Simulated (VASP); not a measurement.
# BeB (P6/mmm) in VASP: notebook, part 2 of 2

VASP 6.6.1. The steps go on from the part before.

### Step 3. Single point, PBE

This run uses another cell than the first one, of 7.75 Å³/atom.

INCAR

```
  ALGO = Normal
  EDIFF = 1E-6
  ENCUT = 600
  GGA = PE
  GGA_COMPAT = F
  ISIF = 2
  ISMEAR = 0
  LASPH = T
  LCHARG = F
  LREAL = F
  LWAVE = F
  NBANDS = 10
  NELM = 120
  PREC = Accurate
  SIGMA = 0.1
```

KPOINTS

```
k-points
0
Gamma
  9 9 4
```

POSCAR

```
BeB
1.0
    2.0987947000      0.0000000000      0.0000000000
   -1.0493973500      1.8176095200      0.0000000000
    0.0000000000      0.0000000000      4.0655002200
Be B
1 1
Direct
    0.0000000000      0.0000000000      0.5000000000
    0.0000000000      0.0000000000      0.0000000000
```

Potentials or basis: VASP PAW PBE potentials, release 64 (Be, B).

Run with:

```
cat potpaw_PBE.64/Be/POTCAR potpaw_PBE.64/B/POTCAR > POTCAR
mpirun -np 1 vasp_std > vasp.out
```

OUTCAR:

```text
EDIFF = 1E-6
   ENCUT = 600
   GGA = PE
   ISIF = 2
   ISMEAR = 0
   LASPH = T
   LREAL = F
   NELM = 120
   PREC = Accurate

 ion  position               nearest neighbor table
   1  0.000  0.000  0.500-   2 2.03   2 2.03
   2  0.000  0.000  0.000-   1 2.03   1 2.03

  LATTYP: Found a hexagonal cell.
 ALAT       =     2.0987947000
 C/A-ratio  =     1.9370642684

  Lattice vectors:

 A1 = (   2.0987947000,   0.0000000000,   0.0000000000)
 A2 = (  -1.0493973500,   1.8176095200,   0.0000000000)
 A3 = (   0.0000000000,   0.0000000000,   4.0655002200)
[... 488 lines left out ...]
      5       9.0723      0.00000
      6       9.0723      0.00000
      7      21.1329      0.00000
      8      21.1329      0.00000
      9      21.7577      0.00000
     10      25.1266      0.00000

 [... further k-points ...]
[... 5 lines left out ...]
  --------------------------------------------------------------------------------------
  -------------------------------------------------------------------------------------
  Total       -1.5146068     -1.5146068      3.3581511      0.0000000     -0.0000000      0.0000000
  in kB     -156.4681543   -156.4681530    346.9175586      0.0000000     -0.0000000      0.0000000
  external PRESSURE =      11.3270838 kB  Pullay stress =       0.0000000 kB

 VOLUME and BASIS-vectors are now :
 -----------------------------------------------------------------------------
  energy-cutoff  :      600.00
  volume of cell :       15.51
      direct lattice vectors                 reciprocal lattice vectors
     2.098794700  0.000000000  0.000000000     0.476463944  0.275086587  0.000000000
    -1.049397350  1.817609520  0.000000000     0.000000000  0.550173175  0.000000000
     0.000000000  0.000000000  4.065500220     0.000000000  0.000000000  0.245972192

 POSITION                                       TOTAL-FORCE (eV/Angst)
 -----------------------------------------------------------------------------------
      0.00000      0.00000      2.03275         0.000000      0.000000      0.000000
      0.00000      0.00000      0.00000         0.000000      0.000000      0.000000
 -----------------------------------------------------------------------------------
    total drift:                               -0.000000     -0.000000     -0.000000

  FREE ENERGIE OF THE ION-ELECTRON SYSTEM (eV)
  ---------------------------------------------------
  free  energy   TOTEN  =        -7.9437916332 eV

  energy  without entropy=       -7.9413627389  energy(sigma->0) =       -7.94257719
```

OSZICAR:

```text
N       E                     dE             d eps       ncg     rms          rms(c)
DAV:   1     0.125182934891E+01    0.12518E+01   -0.23322E+03   720   0.446E+02
DAV:   2    -0.796192773238E+01   -0.92138E+01   -0.89097E+01   964   0.779E+01
DAV:   3    -0.811739141925E+01   -0.15546E+00   -0.15522E+00   874   0.758E+00
DAV:   4    -0.811760278358E+01   -0.21136E-03   -0.21135E-03   852   0.309E-01
DAV:   5    -0.811760297954E+01   -0.19596E-06   -0.19558E-06   830   0.102E-02    0.194E+00
DAV:   6    -0.795688563532E+01    0.16072E+00   -0.58061E-01   826   0.280E+00    0.910E-01
DAV:   7    -0.794616448655E+01    0.10721E-01   -0.20604E-02   934   0.711E-01    0.450E-01
DAV:   8    -0.794379443723E+01    0.23700E-02   -0.19965E-03   792   0.303E-01    0.568E-02
DAV:   9    -0.794379309173E+01    0.13455E-05   -0.56721E-05   874   0.491E-02    0.119E-02
DAV:  10    -0.794379164777E+01    0.14440E-05   -0.84613E-06   782   0.128E-02    0.172E-03
DAV:  11    -0.794379163321E+01    0.14562E-07   -0.36579E-07   450   0.308E-03
   1 F= -.79437916E+01 E0= -.79425772E+01  d E =-.242889E-02
```

Run time: 7.3 s. Hardware: 1 thread of Intel Xeon 8481C, shared host; peak memory 0.12 GiB.

What came out:

- Free energy: -7.9438 eV
- Pressure: 1.1 GPa
- Band gap on the k mesh: zero (an odd number of electrons rules out a gap without spin polarisation)

Caveat: the k points lie up to 0.39 Å⁻¹ apart, too coarse for converged energies and pressures of a metal; an odd number of electrons without spin polarisation forces a metal; a magnetic or distorted state may lie lower.

### Step 4. Single point, PBE

INCAR

```
SYSTEM = BeB
ALGO = Normal
EDIFF = 1E-6
ENCUT = 600
GGA = PE
GGA_COMPAT = .False.
ISIF = 2
ISMEAR = 1
LASPH = .True.
LCHARG = .False.
LREAL = .False.
LWAVE = .False.
NBANDS = 10
NELM = 120
PREC = Accurate
SIGMA = 0.1
```

KPOINTS

```
k-points
0
Gamma
  33 33 10
  0 0 0
```

POSCAR

```
BeB
1.0
    1.9613885433      0.0000000000      0.0000000000
   -0.9806942717      1.6986123051      0.0000000000
    0.0000000000      0.0000000000      5.0694929110
Be B
1 1
Direct
    0.0000000000      0.0000000000      0.5000000000
    0.0000000000      0.0000000000      0.0000000000
```

Run with:

```
cat potpaw_PBE.64/Be/POTCAR potpaw_PBE.64/B/POTCAR > POTCAR
mpirun -np 1 vasp_std > vasp.out
```

Run time: 57 s. Hardware: 1 thread of Intel Xeon 8481C, shared host; peak memory 0.24 GiB.

It converged, with:

```
Free energy            : -8.3428 eV
Pressure               : 0.0 GPa
Band gap on the k mesh : zero (an odd number of electrons rules out a gap without spin polarisation)
```

Stress tensor (GPa, compression positive):
```
-0.06  0.00  0.00
 0.00 -0.06  0.00
 0.00  0.00  0.02
```

Levels at points of the mesh, in eV from the Fermi level:
```csv
k point,band 1,band 2,band 3,band 4,band 5,band 6,band 7,band 8
"(0.00, 0.00, 0.00)",-14.10,-7.06,-6.49,4.08,12.21,17.12,17.12,26.97
"(0.00, 0.00, 0.50)",-13.98,-9.01,-1.76,-0.83,17.12,17.12,19.39,20.51
```

Caveat: an odd number of electrons without spin polarisation forces a metal; a magnetic or distorted state may lie lower.

### Step 5. Single point, PBE

This run uses another cell than the first one, of 8.71 Å³/atom.

INCAR

```
SYSTEM = BeB
PREC     = Accurate       ! precision mode
ENCUT    = 600            ! plane-wave cutoff, eV
EDIFF    = 1E-6           ! SCF threshold, eV
ISMEAR   = 0              ! smearing method
SIGMA    = 0.1            ! smearing width, eV
LREAL    = .FALSE.        ! projectors in reciprocal space
LASPH    = .TRUE.         ! aspherical terms in the spheres
NELM     = 120            ! most SCF steps
ALGO     = Normal         ! electronic algorithm
ISIF     = 2              ! what is computed and relaxed
LWAVE    = .FALSE.        ! write WAVECAR
LCHARG   = .FALSE.        ! write CHGCAR
GGA      = PE             ! functional
NBANDS   = 10             ! bands
GGA_COMPAT= .FALSE.
```

KPOINTS

```
regular mesh
0
G
  9 9 4
  0 0 0
```

POSCAR

```
BeB
1.0
    1.9571280679      0.0000000000      0.0000000000
   -0.9785640340      1.6949226253      0.0000000000
    0.0000000000      0.0000000000      5.2485559196
Be B
1 1
Direct
    0.0000000000      0.0000000000      0.5000000000
    0.0000000000      0.0000000000      0.0000000000
```

Run with:

```
cat potpaw_PBE.64/Be/POTCAR potpaw_PBE.64/B/POTCAR > POTCAR
mpirun -np 1 vasp_std > vasp.out
```

Run time: 6.3 s. Hardware: 1 thread of Intel Xeon (Emerald Rapids), shared host; peak memory 0.13 GiB.

It converged, with:

| Item | Value |
| --- | --- |
| Free energy | -8.2824 eV |
| Pressure | 0.1 GPa |
| Band gap on the k mesh | zero (an odd number of electrons rules out a gap without spin polarisation) |

Stress tensor (GPa, compression positive):
```
0.00 0.00 0.00
0.00 0.00 0.00
0.00 0.00 0.17
```

Levels at points of the mesh, in eV from the Fermi level:
| k point | band 1 | band 2 | band 3 | band 4 | band 5 | band 6 |
| --- | --- | --- | --- | --- | --- | --- |
| (0.00, 0.00, 0.00) | -14.18 | -6.91 | -6.55 | 3.26 | 11.15 | 17.04 |
| (0.00, 0.00, 0.50) | -14.09 | -8.73 | -2.26 | -1.09 | 17.04 | 17.04 |

Caveat: the k points lie up to 0.41 Å⁻¹ apart, too coarse for converged energies and pressures of a metal; an odd number of electrons without spin polarisation forces a metal; a magnetic or distorted state may lie lower.

### Step 6. Summary

| cell | k mesh | cutoff (eV) | smearing | gap on the mesh (eV) | pressure (GPa) |
| --- | --- | --- | --- | --- | --- |
| a = 1.961, b = 1.961, c = 5.069 Å, angles 90.0, 90.0, 120.0°, 2 atoms | 33 × 33 × 10 | 520 | gaussian 0.1 eV | none | 0.0 |
| a = 2.099, b = 2.099, c = 4.066 Å, angles 90.0, 90.0, 120.0°, 2 atoms | 9 × 9 × 4 | 600 | gaussian 0.1 eV | none | 1.1 |
| a = 1.961, b = 1.961, c = 5.069 Å, angles 90.0, 90.0, 120.0°, 2 atoms | 33 × 33 × 10 | 600 | methfessel-paxton 0.1 eV | none | 0.0 |
| a = 1.957, b = 1.957, c = 5.249 Å, angles 90.0, 90.0, 120.0°, 2 atoms | 9 × 9 × 4 | 600 | gaussian 0.1 eV | none | 0.1 |

Alike in all rows: task single point; level PBE; potentials or basis VASP PAW PBE potentials, release 64 (Be, B); no spin polarisation.

Caveats: some runs use coarse meshes; an odd number of electrons without spin polarisation forces a metal; a magnetic or distorted state may lie lower.

Total energies depend on the potentials used, so only differences within one code and one set of settings carry meaning.
